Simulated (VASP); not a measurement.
A run of VASP 6.6.1 is set up as follows.

File INCAR:

```
PREC     = Accurate       # precision mode
ENCUT    = 520            # plane-wave cutoff, eV
EDIFF    = 1E-8           # SCF threshold, eV
ISMEAR   = -1             # smearing method
SIGMA    = 0.08           # smearing width, eV
LREAL    = F              # projectors in reciprocal space
LASPH    = T              # aspherical terms in the spheres
NELM     = 100            # most SCF steps
ALGO     = Normal         # electronic algorithm
ISIF     = 2              # what is computed and relaxed
LWAVE    = F              # write WAVECAR
LCHARG   = F              # write CHGCAR
GGA      = PS             # functional
LEFG     = T            
NBANDS   = 32             # bands
```

KPOINTS

```
regular mesh
0
Gamma
  7 7 7
```

Contents of POSCAR:

```
Bi2Te3
1.0
    2.1482328834      1.2402828335      9.9581491178
   -2.1482328834      1.2402828335      9.9581491178
    0.0000000000     -2.4805656670      9.9581491178
Bi Te
2 3
Direct
    0.4000000000      0.4000000000      0.4000000000
    0.6000000000      0.6000000000      0.6000000000
    0.0000000000      0.0000000000      0.0000000000
    0.2095000000      0.2095000000      0.2095000000
    0.7905000000      0.7905000000      0.7905000000
```

Potentials or basis: VASP PAW PBE potentials, release 64 (Bi_d, Te).

Launch:

```console
$ cat potpaw_PBE.64/Bi_d/POTCAR potpaw_PBE.64/Te/POTCAR > POTCAR
$ mpirun -np 1 vasp_std > vasp.out
```

(1) Predict the pressure.

(2) Predict the band gap on the k mesh.

(3) What does it give for the largest force?

Results:

(1) 3.1 GPa.

(2) 0.19 eV.

(3) 0.316 eV/Å.

Caveat: the cell stands under pressure; without QUAD_EFG the Cq values of the log hold for a quadrupole moment of 1 mb, not for the nuclei; the PAW data sets were made with another functional, which shifts forces and pressure a little; spin-orbit coupling is left out, which moves the levels of the heavy elements.

Cost: the VASP run behind this (5 atoms in its input) took 13 min of wall time on one MPI rank of Intel Xeon 8481C. The host was shared with other jobs, which can slow a run.
